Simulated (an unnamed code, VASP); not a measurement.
Two plane-wave programs on Na

The input INCAR:

```
  PREC = Accurate
  ENCUT = 600
  EDIFF = 1E-6
  ISMEAR = -1
  SIGMA = 0.1
  LREAL = F
  LASPH = T
  NELM = 60
  ALGO = Normal
  ISIF = 3
  LWAVE = F
  LCHARG = F
  GGA = PE
  IBRION = 2
  NSW = 60
  EDIFFG = -0.005
```

File KPOINTS:

```
regular mesh
0
Gamma
  8 8 5
```

POSCAR

```
Na
1.0
    4.9357784436      0.0000000000      0.0000000000
   -2.4678892218      4.2745095196      0.0000000000
    0.0000000000      0.0000000000      7.0088053898
Na
4
Direct
    0.0000000000      0.0000000000      0.0000000000
    0.0000000000      0.0000000000      0.5000000000
    0.3333333333      0.6666666667      0.2500000000
    0.6666666667      0.3333333333      0.7500000000
```

Input for the unnamed code:

```yaml
crystal:
  lattice:
    - [4.9357784436, 0.0, 0.0]
    - [-2.4678892218, 4.2745095196, 0.0]
    - [0.0, 0.0, 7.0088053898]
  atoms:
    - { symbol: Na, position: [0.0, 0.0, 0.0] }
    - { symbol: Na, position: [0.0, 0.0, 0.5] }
    - { symbol: Na, position: [0.3333333333, 0.6666666667, 0.25] }
    - { symbol: Na, position: [0.6666666667, 0.3333333333, 0.75] }
kpoints:
  mp_grid: { grid: [8, 8, 5] }
scf:
  occupations: { method: fermi_dirac, width: 0.1 }
hamiltonian:
  xc: pbe
  pseudopotentials: { kind: paw }
output:
  forces: true
  stress: true
  write_density: true
  write_potential: true
  elf: true
  volumetric_format: npy
relax:
  f_tol: 0.005
  max_steps: 40
  cell: {}
```

Alike in both runs: task relaxation of cell and atoms; functional PBE; k mesh 8 × 8 × 5; occupations fermi-dirac, width 0.1 eV; no spin polarisation.

|  | VASP | unnamed code |
| --- | --- | --- |
| version | VASP 6.6.1 | unnamed code |
| potentials or method | VASP PAW PBE potentials, release 64 (Na_pv) | PAW with the unnamed code's default frozen-core files, scalar-relativistic |
| plane-wave cutoff (eV) | 600 | 420 |
| valence electrons in the cell | 28 | 36 |

|  | VASP | unnamed code | unnamed code less VASP |
| --- | --- | --- | --- |
| relaxed volume (Å³/atom) | 35.70 | 37.04 | +1.335 |
| relaxed length of the cell vector where the two differ most in proportion (Å) | 11.319 | 12.007 | +0.6881 |

One of these differences is far larger than is usual between the two programs; its cause wasn't traced. VASP's potentials hold 28 valence electrons a cell and the unnamed code's 36, so a difference there can come from the potentials and not from the codes.

Cost of the runs:

|  | unnamed code | VASP |
| --- | --- | --- |
| wall time | 64 s | not given |
| run on | 1 thread | 1 core |
| processor | Intel Xeon Platinum 8488C (Sapphire Rapids) | Intel Xeon Platinum 8488C (Sapphire Rapids) |
| launch command | `dft run input.yaml --threads 1 --pin off --max-ram 3072MiB --backend cpu --events-out ev --progress --plain --runs-dir out` | `mpirun -np 1 vasp_std > vasp.out` |

Each run was timed once on a shared host, so it is rough. The unnamed code's time covers its whole relaxation, of 26 steps. The unnamed code was a development build.
